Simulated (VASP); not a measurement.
# CaOsC2 (P-6m2) in VASP: further runs

CaOsC2 is run at these levels: PBE; tasks: single point.

All numbers are computed with VASP 6.6.1; they aren't measurements. Logs are shortened: lines on timing, memory, paths and dates and some standing lists are left out, and cuts for length are marked.

## 1. The cell of the first run

Symmetry: P-6m2, No. 187, hexagonal system. Conventional cell: a = 3.463 Å, b = 3.463 Å, c = 6.061 Å, α = 90.00°, β = 90.00°, γ = 120.00°. Within 3.1 Å of Ca (site symmetry -6m2) lie 2 C at 2.32 Å. Os (site symmetry -6m2) has 6 C at 2.12 Å within 2.8 Å. C (site symmetry 3m) has 1 C at 1.43 Å within 1.9 Å.

## 2. Single point, PBE

INCAR

```
SYSTEM = CaOsC2
  PREC = Accurate
  ENCUT = 520
  EDIFF = 1E-6
  ISMEAR = 0
  SIGMA = 0.1
  LREAL = .False.
  LASPH = .True.
  NELM = 80
  ALGO = Normal
  ISIF = 2
  LWAVE = .False.
  LCHARG = .False.
  GGA = PE
  NBANDS = 21
```

KPOINTS

```
Automatic mesh
0
Gamma
  6 6 4
  0 0 0
```

POSCAR

```
CaOsC2
1.0
    3.4632578702      0.0000000000      0.0000000000
   -1.7316289351      2.9992692954      0.0000000000
    0.0000000000      0.0000000000      6.0611382893
Ca Os C
1 1 2
Direct
    0.0000000000      0.0000000000      0.0000000000
    0.3333333333      0.6666666667      0.5000000000
    0.0000000000      0.0000000000      0.3821785110
    0.0000000000      0.0000000000      0.6178214890
```

Potentials or basis: VASP PAW PBE potentials, release 64 (Ca_sv, Os, C).

Started as:

```sh
$ cat potpaw_PBE.64/Ca_sv/POTCAR potpaw_PBE.64/Os/POTCAR potpaw_PBE.64/C/POTCAR > POTCAR
$ mpirun -np 1 vasp_std > vasp.out
```

OUTCAR:

```text
SYSTEM = CaOsC2
   PREC = Accurate
   ENCUT = 520
   EDIFF = 1E-6
   ISMEAR = 0
   LREAL = .False.
   LASPH = .True.
   NELM = 80
   ISIF = 2
   GGA = PE

 ion  position               nearest neighbor table
   1  0.000  0.000  0.000-   3 2.32   4 2.32
   2  0.333  0.667  0.500-   3 2.12   4 2.12   3 2.12   4 2.12   3 2.12   4 2.12
   3  0.000  0.000  0.382-   4 1.43   2 2.12   2 2.12   2 2.12   1 2.32
   4  0.000  0.000  0.618-   3 1.43   2 2.12   2 2.12   2 2.12   1 2.32

  LATTYP: Found a hexagonal cell.
 ALAT       =     3.4632578702
 C/A-ratio  =     1.7501261865

  Lattice vectors:

 A1 = (   3.4632578702,   0.0000000000,   0.0000000000)
 A2 = (  -1.7316289351,   2.9992692954,   0.0000000000)
 A3 = (   0.0000000000,   0.0000000000,   6.0611382893)

Analysis of symmetry for initial positions (statically):
=====================================================================
 Subroutine PRICEL returns:
 Original cell was already a primitive cell.

 Routine SETGRP: Setting up the symmetry group for a
 hexagonal supercell.

 Subroutine GETGRP returns: Found 12 space group operations
 (whereof 12 operations were pure point group operations)
 out of a pool of 24 trial point group operations.

The static configuration has the point symmetry D_3h.

Analysis of symmetry for dynamics (positions and initial velocities):
=====================================================================
 Subroutine PRICEL returns:
 Original cell was already a primitive cell.

 Routine SETGRP: Setting up the symmetry group for a
 hexagonal supercell.

 Subroutine GETGRP returns: Found 12 space group operations
 (whereof 12 operations were pure point group operations)
 out of a pool of 24 trial point group operations.

The dynamic configuration has the point symmetry D_3h.

 Subroutine INISYM returns: Found 12 space group operations
 (whereof 12 operations are pure point group operations),
 and found     1 'primitive' translations

----------------------------------------------------------------------------------------

                                     Primitive cell

  volume of cell :      62.9585

  direct lattice vectors                    reciprocal lattice vectors
     3.463257870  0.000000000  0.000000000     0.288745464  0.166707271  0.000000000
    -1.731628935  2.999269295  0.000000000     0.000000000  0.333414543  0.000000000
     0.000000000  0.000000000  6.061138289     0.000000000  0.000000000  0.164985511

  length of vectors
     3.463257870  3.463257870  6.061138289     0.333414543  0.333414543  0.164985511

  position of ions in fractional coordinates (direct lattice)
     0.000000000  0.000000000  0.000000000
     0.333333333  0.666666667  0.500000000
     0.000000000  0.000000000  0.382178511
     0.000000000  0.000000000  0.617821489

  ion indices of the primitive-cell ions
   primitive index   ion index
                 1           1
                 2           2
                 3           3
                 4           4

----------------------------------------------------------------------------------------

 KPOINTS: Automatic mesh

Automatic generation of k-mesh.
 Grid dimensions read from file:
 generate k-points for:    6    6    4

 Generating k-lattice:

  Cartesian coordinates                     Fractional coordinates (reciprocal lattice)
     0.048124244  0.027784545  0.000000000     0.166666667 -0.000000000  0.000000000
     0.000000000  0.055569090  0.000000000     0.000000000  0.166666667  0.000000000
     0.000000000  0.000000000  0.041246378     0.000000000  0.000000000  0.250000000

  Length of vectors
     0.055569090  0.055569090  0.041246378

  Shift w.r.t. Gamma in fractional coordinates (k-lattice)
     0.000000000  0.000000000  0.000000000

 Subroutine IBZKPT returns following result:
 ===========================================

 Found     21 irreducible k-points:

 Following reciprocal coordinates:
            Coordinates               Weight
  0.000000  0.000000  0.000000      1.000000
  0.166667  0.000000  0.000000      6.000000
  0.333333  0.000000  0.000000      6.000000
  0.500000  0.000000  0.000000      3.000000
  0.166667  0.166667  0.000000      6.000000
  0.333333  0.166667  0.000000     12.000000
[... 13 lines left out ...]
  0.333333  0.166667  0.500000     12.000000
  0.333333  0.333333  0.500000      2.000000
   k-points           NKPTS =     21   k-points in BZ     NKDIM =     21   number of bands    NBANDS=     21
   number of dos      NEDOS =    301   number of ions     NIONS =      4
   total plane-waves  NPLWV =  37632
   dimension x,y,z NGX =    28 NGY =   28 NGZ =   48
   dimension x,y,z NGXF=    56 NGYF=   56 NGZF=   96
   ions per type =               1   1   2
   NGX,Y,Z   is equivalent  to a cutoff of  13.44, 13.44, 13.17 a.u.
   NGXF,Y,Z  is equivalent  to a cutoff of  26.88, 26.88, 26.33 a.u.
 SYSTEM =  CaOsC2
   PREC   = accura    normal or accurate (medium, high low for compatibility)
   ISTART =      0    job   : 0-new  1-cont  2-samecut
   ICHARG =      2    charge: 1-file 2-atom 10-const
   ISPIN  =      1    spin polarized calculation?
   LNONCOLLINEAR =      F non collinear calculations
   LSORBIT =      F    spin-orbit coupling
   LASPH  =      T    aspherical Exc in radial PAW
   ENCUT  =  520.0 eV  38.22 Ry    6.18 a.u.   6.44  6.44 11.27*2*pi/ulx,y,z
   NELM   =     80;   NELMIN=  2; NELMDL= -5     # of ELM steps
   EDIFF  = 0.1E-05   stopping-criterion for ELM
   LREAL  =      F    real-space projection
   EDIFFG = 0.1E-04   stopping-criterion for IOM
   NSW    =      0    number of steps for IOM
   IBRION =     -1    ionic relax: 0-MD 1-quasi-New 2-CG
   NFREE  =      0    steps in history (QN), initial steepest desc. (CG)
   ISIF   =      2    stress and relaxation
   ISYM   =      2    0-nonsym 1-usesym 2-fastsym
   POTIM  = 0.5000    time-step for ionic-motion
   TEBEG  =    0.0;   TEEND  =   0.0 temperature during run
   PSTRESS=    0.0 pullay stress
   NELECT =      26.0000    total number of electrons
   NUPDOWN=      -1.0000    fix difference up-down
   EMIN   =  10.00;   EMAX   =-10.00  energy-range for DOS
   EFERMI =   0.00;   METHOD = LEGACY
   ISMEAR =     0;   SIGMA  =   0.10  broadening in eV -4-tet -1-fermi 0-gaus
   EFERMI_NEDOS =   21; number of points for ismear=-14 and -15
   IALGO  =     38    algorithm
   IMIX   =      4    mixing-type and parameters
     AMIX     =   0.40;   BMIX     =  1.00
     AMIX_MAG =   1.60;   BMIX_MAG =  1.00
  volume/ion in A,a.u.               =      15.74       106.22
  Fermi-wavevector in a.u.,A,eV,Ry     =   1.219124  2.303810 20.221831  1.486263
  Thomas-Fermi vector in A             =   2.354387
   LORBIT       =      0    0 simple, 1 ext, 2 COOP (PROOUT), +10 PAW based schemes
   GGA     = PE    functional components
   LHFCALC =     F    Hartree Fock is set to
   AEXX    =    0.0000 exact exchange contribution
   IVDW    =     0    specifies the selected vdW correction
   LEPSILON=     F    determine dielectric tensor
   LRPA    =     F    only Hartree local field effects (RPA)
 non-spin polarized calculation
 Gauss-broadening in eV      SIGMA  =   0.10
  energy-cutoff  :      520.00
  volume of cell :       62.96
 maximum number of plane-waves:      1738
 NGX is ok and might be reduce to    28

 number of electron      25.9999997 magnetization

 Free energy of the ion-electron system (eV)
  ---------------------------------------------------
  ext. energy  EPLUGINS =         0.00000000
  ---------------------------------------------------
  free energy    TOTEN  =       -28.27197835 eV

  energy without entropy =      -28.25248876  energy(sigma->0) =      -28.26223356

 E-fermi :   5.0611     XC(G=0): -10.4234

 val. band max:        5.0397405369   @ k =   0.1667   0.0000   0.2500
 cond. band min:       5.0854742862   @ k =   0.1667   0.1667   0.5000
 fundamental gap:      0.0457337493
 Fermi energy:         5.0611426924

 k-point     1 :       0.0000    0.0000    0.0000
  band No.  band energies     occupation
      1     -35.9141      2.00000
      2     -16.9142      2.00000
      3     -16.9142      2.00000
      4     -16.8409      2.00000
      5     -11.7676      2.00000
      6      -2.4122      2.00000
[... 13 lines left out ...]
     20       9.1499      0.00000
     21      10.1183      0.00000

 k-point     2 :       0.1667    0.0000    0.0000
  band No.  band energies     occupation
      1     -35.9024      2.00000
      2     -17.0094      2.00000
      3     -16.9356      2.00000
      4     -16.8254      2.00000
      5     -11.5235      2.00000
      6      -2.6167      2.00000
[... 13 lines left out ...]
     20       9.3480      0.00000
     21      10.4696      0.00000

 k-point     3 :       0.3333    0.0000    0.0000
  band No.  band energies     occupation
      1     -35.8790      2.00000
      2     -17.1947      2.00000
      3     -16.9781      2.00000
      4     -16.7942      2.00000
      5     -11.0272      2.00000
      6      -2.8225      2.00000
[... 13 lines left out ...]
     20      10.0951      0.00000
     21      11.4499      0.00000
[... 385 lines left out ...]
 k-point    20 :       0.3333    0.1667    0.5000
  band No.  band energies     occupation
      1     -35.8672      2.00000
      2     -17.2370      2.00000
      3     -17.0486      2.00000
      4     -16.7845      2.00000
      5     -10.7139      2.00000
      6      -3.3861      2.00000
[... 13 lines left out ...]
     20      10.9300      0.00000
     21      11.1030      0.00000

 k-point    21 :       0.3333    0.3333    0.5000
  band No.  band energies     occupation
      1     -35.8613      2.00000
      2     -17.1718      2.00000
      3     -17.1717      2.00000
      4     -16.7755      2.00000
      5     -10.5856      2.00000
      6      -3.3534      2.00000
[... 13 lines left out ...]
     20      11.0764      0.00000
     21      11.3123      0.00000

------------------------ aborting loop because EDIFF is reached ----------------------------------------

  FORCE on cell =-STRESS in cart. coord.  units (eV):
  Direction    XX          YY          ZZ          XY          YZ          ZX
  --------------------------------------------------------------------------------------
  -------------------------------------------------------------------------------------
  Total        0.3981772      0.3981772      0.2474386      0.0000000      0.0000000      0.0000000
  in kB       10.1328716     10.1328716      6.2968537      0.0000000      0.0000000      0.0000000
  external PRESSURE =       8.8541990 kB  Pullay stress =       0.0000000 kB

 VOLUME and BASIS-vectors are now :
 -----------------------------------------------------------------------------
  energy-cutoff  :      520.00
  volume of cell :       62.96
      direct lattice vectors                 reciprocal lattice vectors
     3.463257870  0.000000000  0.000000000     0.288745464  0.166707271  0.000000000
    -1.731628935  2.999269295  0.000000000     0.000000000  0.333414543  0.000000000
     0.000000000  0.000000000  6.061138289     0.000000000  0.000000000  0.164985511

 POSITION                                       TOTAL-FORCE (eV/Angst)
 -----------------------------------------------------------------------------------
      0.00000      0.00000      0.00000         0.000000     -0.000000      0.000000
     -0.00000      1.99951      3.03057        -0.000000     -0.000000      0.000000
      0.00000      0.00000      2.31644         0.000000      0.000000     -0.106054
      0.00000      0.00000      3.74470         0.000000     -0.000000      0.106054
 -----------------------------------------------------------------------------------
    total drift:                               -0.000000      0.000000     -0.000000

  FREE ENERGIE OF THE ION-ELECTRON SYSTEM (eV)
  ---------------------------------------------------
  free  energy   TOTEN  =       -28.2719783547 eV

  energy  without entropy=      -28.2524887562  energy(sigma->0) =      -28.26223356
```

Run time: 29 s. Hardware: 1 thread of Intel Xeon 8481C, shared host; peak memory 0.2 GiB.

What came out:

* Free energy: -28.2720 eV
* Pressure: 0.9 GPa
* Largest force: 0.106 eV/Å
* Band gap on the k mesh: zero (bands 13 and 14 overlap by 0.33 eV)

Forces on the atoms (eV/Å):
```
Ca   0.000  0.000  0.000
Os   0.000  0.000  0.000
C    0.000  0.000 -0.106
C    0.000  0.000  0.106
```

Stress tensor (GPa, compression positive):
```
1.01 0.00 0.00
0.00 1.01 0.00
0.00 0.00 0.63
```

Caveat: spin-orbit coupling is left out, which moves the levels of the heavy elements.

(Continued in part 2 of 2.)

The gap in the log of VASP goes by the Fermi energy; the results here count the filled bands.